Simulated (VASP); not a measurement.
# Al in VASP: single point with PBE

Aim: the single point of Al with PBE.

Program: VASP 6.6.1. These are calculated values, not measurements. Logs are shortened: lines on timing, memory, paths and dates and some standing lists are left out, and cuts for length are marked.

### Step 1. The cell of the first run

The cell holds a slab with vacuum, 6 atoms: a = 2.920 Å, b = 2.920 Å, c = 34.138 Å, α = 90.00°, β = 90.00°, γ = 120.00°.

### Step 2. Single point, PBE

INCAR reads:

```
PREC     = Accurate       # precision mode
ENCUT    = 400            # plane-wave cutoff, eV
EDIFF    = 1E-6           # SCF threshold, eV
ISMEAR   = 1              # smearing method
SIGMA    = 0.1            # smearing width, eV
LREAL    = F              # projectors in reciprocal space
LASPH    = T              # aspherical terms in the spheres
NELM     = 120            # most SCF steps
ALGO     = Normal         # electronic algorithm
ISIF     = 2              # what is computed and relaxed
LWAVE    = F              # write WAVECAR
LCHARG   = F              # write CHGCAR
LDIPOL   = T            
IDIPOL   = 3            
DIPOL    = 0.5 0.5 0.657
GGA      = PE             # functional
NBANDS   = 18             # bands
GGA_COMPAT= F            
NELMDL   = -8
```

KPOINTS reads:

```
regular mesh
0
Gamma
  15 15 1
```

POSCAR reads:

```
Al
1.0
    1.4602435473      2.5292160153      0.0000000000
   -2.9204870946      0.0000000000      0.0000000000
    0.0000000000      0.0000000000     34.1381144917
Al
6
Direct
    0.6666666667      0.3333333333      0.4894100144
    0.3333333333      0.6666666667      0.5575186063
    0.0000000000      0.0000000000      0.6235679183
    0.6666666667      0.3333333333      0.6905945272
    0.3333333333      0.6666666667      0.7575470749
    0.0000000000      0.0000000000      0.8258867047
```

Potentials or basis: VASP PAW PBE potentials, release 64 (Al).

Started as:

```
$ cat potpaw_PBE.64/Al/POTCAR > POTCAR
$ mpirun -np 1 vasp_std > vasp.out
```

OUTCAR:

```text
PREC = Accurate
   ENCUT = 400
   EDIFF = 1E-6
   ISMEAR = 1
   LREAL = F
   LASPH = T
   NELM = 120
   ISIF = 2
   GGA = PE
   NELMDL = -8

 ion  position               nearest neighbor table
   1  0.667  0.333  0.489-   2 2.87   2 2.87   2 2.87
   2  0.333  0.667  0.558-   3 2.82   3 2.82   3 2.82   1 2.87   1 2.87   1 2.87
   3  0.000  0.000  0.624-   2 2.82   2 2.82   2 2.82   4 2.84   4 2.84   4 2.84
   4  0.667  0.333  0.691-   5 2.84   5 2.84   5 2.84   3 2.84   3 2.84   3 2.84
   5  0.333  0.667  0.758-   4 2.84   4 2.84   4 2.84   6 2.88   6 2.88   6 2.88
   6  0.000  0.000  0.826-   5 2.88   5 2.88   5 2.88

  LATTYP: Found a hexagonal cell.
 ALAT       =     2.9204870946
 C/A-ratio  =    11.6891851895

  Lattice vectors:

 A1 = (   1.4602435473,   2.5292160153,   0.0000000000)
 A2 = (  -2.9204870946,   0.0000000000,   0.0000000000)
 A3 = (   0.0000000000,   0.0000000000,  34.1381144917)

Analysis of symmetry for initial positions (statically):
=====================================================================
 Subroutine PRICEL returns:
 Original cell was already a primitive cell.

 Routine SETGRP: Setting up the symmetry group for a
 hexagonal supercell.

 Subroutine GETGRP returns: Found  6 space group operations
 (whereof  6 operations were pure point group operations)
 out of a pool of 24 trial point group operations.

The static configuration has the point symmetry C_3v.

Analysis of symmetry for dynamics (positions and initial velocities):
=====================================================================
 Subroutine PRICEL returns:
 Original cell was already a primitive cell.

 Routine SETGRP: Setting up the symmetry group for a
 hexagonal supercell.

 Subroutine GETGRP returns: Found  6 space group operations
 (whereof  6 operations were pure point group operations)
 out of a pool of 24 trial point group operations.

The dynamic configuration has the point symmetry C_3v.

 Subroutine INISYM returns: Found  6 space group operations
 (whereof  6 operations are pure point group operations),
 and found     1 'primitive' translations

----------------------------------------------------------------------------------------

                                     Primitive cell

  volume of cell :     252.1626

  direct lattice vectors                    reciprocal lattice vectors
     1.460243547  2.529216015  0.000000000     0.000000000  0.395379435  0.000000000
    -2.920487095  0.000000000  0.000000000    -0.342408635  0.197689718  0.000000000
     0.000000000  0.000000000 34.138114492     0.000000000  0.000000000  0.029292772

  length of vectors
     2.920487095  2.920487095 34.138114492     0.395379435  0.395379435  0.029292772

  position of ions in fractional coordinates (direct lattice)
     0.666666667  0.333333333  0.489410014
     0.333333333  0.666666667  0.557518606
     0.000000000  0.000000000  0.623567918
     0.666666667  0.333333333  0.690594527
     0.333333333  0.666666667  0.757547075
     0.000000000  0.000000000  0.825886705

  ion indices of the primitive-cell ions
   primitive index   ion index
                 1           1
                 2           2
                 3           3
                 4           4
                 5           5
                 6           6

----------------------------------------------------------------------------------------

 KPOINTS: regular mesh

Automatic generation of k-mesh.
 Grid dimensions read from file:
 generate k-points for:   15   15    1

 Generating k-lattice:

  Cartesian coordinates                     Fractional coordinates (reciprocal lattice)
     0.000000000  0.026358629  0.000000000     0.066666667  0.000000000  0.000000000
    -0.022827242  0.013179315  0.000000000     0.000000000  0.066666667  0.000000000
     0.000000000  0.000000000  0.029292772     0.000000000  0.000000000  1.000000000

  Length of vectors
     0.026358629  0.026358629  0.029292772

  Shift w.r.t. Gamma in fractional coordinates (k-lattice)
     0.000000000  0.000000000  0.000000000

 Subroutine IBZKPT returns following result:
 ===========================================

 Found     27 irreducible k-points:

 Following reciprocal coordinates:
            Coordinates               Weight
  0.000000  0.000000  0.000000      1.000000
  0.066667  0.000000  0.000000      6.000000
  0.133333  0.000000  0.000000      6.000000
  0.200000  0.000000  0.000000      6.000000
  0.266667  0.000000  0.000000      6.000000
  0.333333  0.000000  0.000000      6.000000
[... 16 lines left out ...]
  0.333333  0.200000  0.000000     12.000000
  0.400000  0.200000  0.000000      6.000000
 [... further k-points ...]
   k-points           NKPTS =     27   k-points in BZ     NKDIM =     27   number of bands    NBANDS=     18
   number of dos      NEDOS =    301   number of ions     NIONS =      6
   total plane-waves  NPLWV =  89600
   dimension x,y,z NGX =    20 NGY =   20 NGZ =  224
   dimension x,y,z NGXF=    40 NGYF=   40 NGZF=  448
   ions per type =               6
   NGX,Y,Z   is equivalent  to a cutoff of  11.38, 11.38, 10.91 a.u.
   NGXF,Y,Z  is equivalent  to a cutoff of  22.77, 22.77, 21.82 a.u.
 SYSTEM =  unknown system
   PREC   = accura    normal or accurate (medium, high low for compatibility)
   ISTART =      0    job   : 0-new  1-cont  2-samecut
   ICHARG =      2    charge: 1-file 2-atom 10-const
   ISPIN  =      1    spin polarized calculation?
   LNONCOLLINEAR =      F non collinear calculations
   LSORBIT =      F    spin-orbit coupling
   LASPH  =      T    aspherical Exc in radial PAW
   ENCUT  =  400.0 eV  29.40 Ry    5.42 a.u.   4.76  4.76 55.67*2*pi/ulx,y,z
   NELM   =    120;   NELMIN=  2; NELMDL= -8     # of ELM steps
   EDIFF  = 0.1E-05   stopping-criterion for ELM
   LREAL  =      F    real-space projection
[... 7 lines left out ...]
   TEBEG  =    0.0;   TEEND  =   0.0 temperature during run
   PSTRESS=    0.0 pullay stress
   NELECT =      18.0000    total number of electrons
   NUPDOWN=      -1.0000    fix difference up-down
   EMIN   =  10.00;   EMAX   =-10.00  energy-range for DOS
   EFERMI =   0.00;   METHOD = LEGACY
   ISMEAR =     1;   SIGMA  =   0.10  broadening in eV -4-tet -1-fermi 0-gaus
   EFERMI_NEDOS =   21; number of points for ismear=-14 and -15
   IALGO  =     38    algorithm
   IMIX   =      4    mixing-type and parameters
     AMIX     =   0.40;   BMIX     =  1.00
     AMIX_MAG =   1.60;   BMIX_MAG =  1.00
  volume/ion in A,a.u.               =      42.03       283.61
  Fermi-wavevector in a.u.,A,eV,Ry     =   0.679108  1.283328  6.274837  0.461187
  Thomas-Fermi vector in A             =   1.757208
   LORBIT       =      0    0 simple, 1 ext, 2 COOP (PROOUT), +10 PAW based schemes
   GGA     = PE    functional components
   LHFCALC =     F    Hartree Fock is set to
   AEXX    =    0.0000 exact exchange contribution
   IVDW    =     0    specifies the selected vdW correction
   LEPSILON=     F    determine dielectric tensor
   LRPA    =     F    only Hartree local field effects (RPA)
 non-spin polarized calculation
 Methfessel and Paxton  Order N= 1 SIGMA  =   0.10
  energy-cutoff  :      400.00
  volume of cell :      252.16
 maximum number of plane-waves:      4623
 NGX is ok and might be reduce to    20

 dipolmoment           0.000000      0.000000     -0.000665 electrons x Angstroem

 number of electron      18.0000000 magnetization

 dipolmoment           0.000000      0.000000      0.000145 electrons x Angstroem

 Free energy of the ion-electron system (eV)
  ---------------------------------------------------
  ext. energy  EPLUGINS =         0.00000000
  ---------------------------------------------------
  free energy    TOTEN  =       -21.63175608 eV

  energy without entropy =      -21.62937972  energy(sigma->0) =      -21.63096396

 E-fermi :   0.6934     XC(G=0):  -4.6360

 val. band max:        0.6847418221   @ k =   0.2667   0.2000   0.0000
 cond. band min:       0.6987545804   @ k =   0.3333   0.2000   0.0000
 fundamental gap:      0.0140127583
 Fermi energy:         0.6933743134

 k-point     1 :       0.0000    0.0000    0.0000
  band No.  band energies     occupation
      1     -10.1125      2.00000
      2      -9.5570      2.00000
      3      -8.6793      2.00000
      4      -7.5925      2.00000
      5      -6.1647      2.00000
      6      -4.3857      2.00000
[... 10 lines left out ...]
     17       7.4284      0.00000
     18       9.1664      0.00000

 k-point     2 :       0.0667    0.0000    0.0000
  band No.  band energies     occupation
      1     -10.0098      2.00000
      2      -9.4546      2.00000
      3      -8.5774      2.00000
      4      -7.4912      2.00000
      5      -6.0641      2.00000
      6      -4.2850      2.00000
[... 10 lines left out ...]
     17       7.5209      0.00000
     18       8.8687      0.00000

 k-point     3 :       0.1333    0.0000    0.0000
  band No.  band energies     occupation
      1      -9.7022      2.00000
      2      -9.1479      2.00000
      3      -8.2720      2.00000
      4      -7.1877      2.00000
      5      -5.7628      2.00000
      6      -3.9839      2.00000
[... 10 lines left out ...]
     17       6.9723      0.00000
     18       7.6792      0.00000

 k-point     4 :       0.2000    0.0000    0.0000
  band No.  band energies     occupation
      1      -9.1908      2.00000
      2      -8.6381      2.00000
      3      -7.7646      2.00000
      4      -6.6836      2.00000
      5      -5.2624      2.00000
      6      -3.4848      2.00000
[... 375 lines left out ...]
      4      -3.8993      2.00000
      5      -2.5171      2.00000
      6      -0.8706      2.00000
[... 10 lines left out ...]
     17       3.7481      0.00000
     18       4.8735      0.00000

 k-point    23 :       0.3333    0.2000    0.0000
  band No.  band energies     occupation
      1      -5.1633      2.00000
      2      -4.6242      2.00000
      3      -3.7747      2.00000
      4      -2.7384      2.00000
      5      -2.2235      2.00000
      6      -1.7328      2.00000
[... 10 lines left out ...]
     17       3.6259      0.00000
     18       4.2802      0.00000

 k-point    24 :       0.4000    0.2000    0.0000
  band No.  band energies     occupation
      1      -3.7858      2.00000
      2      -3.7762      2.00000
      3      -3.2592      2.00000
      4      -3.2404      2.00000
      5      -2.4653      2.00000
      6      -2.3840      2.00000
[... 10 lines left out ...]
     17       3.3893      0.00000
     18       3.4479      0.00000

 [... further k-points ...]

------------------------ aborting loop because EDIFF is reached ----------------------------------------

 vacuum level on the upper side and lower side of the slab       (xc-potential included)        -0.012        -0.015

  FORCE on cell =-STRESS in cart. coord.  units (eV):
  Direction    XX          YY          ZZ          XY          YZ          ZX
  --------------------------------------------------------------------------------------
  -------------------------------------------------------------------------------------
  Total       -3.1952409     -3.1952409      0.5949749      0.0000000      0.0000000      0.0000000
  in kB      -20.3017482    -20.3017482      3.7803196      0.0000000      0.0000000      0.0000000
  external PRESSURE =     -12.2743923 kB  Pullay stress =       0.0000000 kB

 VOLUME and BASIS-vectors are now :
 -----------------------------------------------------------------------------
  energy-cutoff  :      400.00
  volume of cell :      252.16
      direct lattice vectors                 reciprocal lattice vectors
     1.460243547  2.529216015  0.000000000     0.000000000  0.395379435  0.000000000
    -2.920487095  0.000000000  0.000000000    -0.342408635  0.197689718  0.000000000
     0.000000000  0.000000000 34.138114492     0.000000000  0.000000000  0.029292772

 POSITION                                       TOTAL-FORCE (eV/Angst)
 -----------------------------------------------------------------------------------
      0.00000      1.68614     16.70754         0.000000     -0.000000     -0.007515
     -1.46024      0.84307     19.03263         0.000000     -0.000000     -0.154528
      0.00000      0.00000     21.28743         0.000000     -0.000000      0.141354
      0.00000      1.68614     23.57560        -0.000000     -0.000000     -0.062129
     -1.46024      0.84307     25.86123         0.000000      0.000000      0.088585
      0.00000      0.00000     28.19421         0.000000      0.000000     -0.005768
 -----------------------------------------------------------------------------------
    total drift:                                0.000000      0.000000      0.000034

  FREE ENERGIE OF THE ION-ELECTRON SYSTEM (eV)
  ---------------------------------------------------
  free  energy   TOTEN  =       -21.6317560753 eV

  energy  without entropy=      -21.6293797216  energy(sigma->0) =      -21.63096396

 vacuum level on the upper side and lower side of the slab         4.783         4.785
```

It took 3.7 min on 1 thread of Intel Xeon 8481C, shared host; peak memory 0.29 GiB.

Results:

```
Free energy            : -21.6318 eV
Largest force          : 0.155 eV/Å
Band gap on the k mesh : zero (bands 9 and 10 overlap by 3.27 eV)
```

Forces in eV/Å, atoms in the order of the input:
```
Al   0.000  0.000 -0.008
Al   0.000  0.000 -0.155
Al   0.000  0.000  0.141
Al   0.000  0.000 -0.062
Al   0.000  0.000  0.089
Al   0.000  0.000 -0.006
```
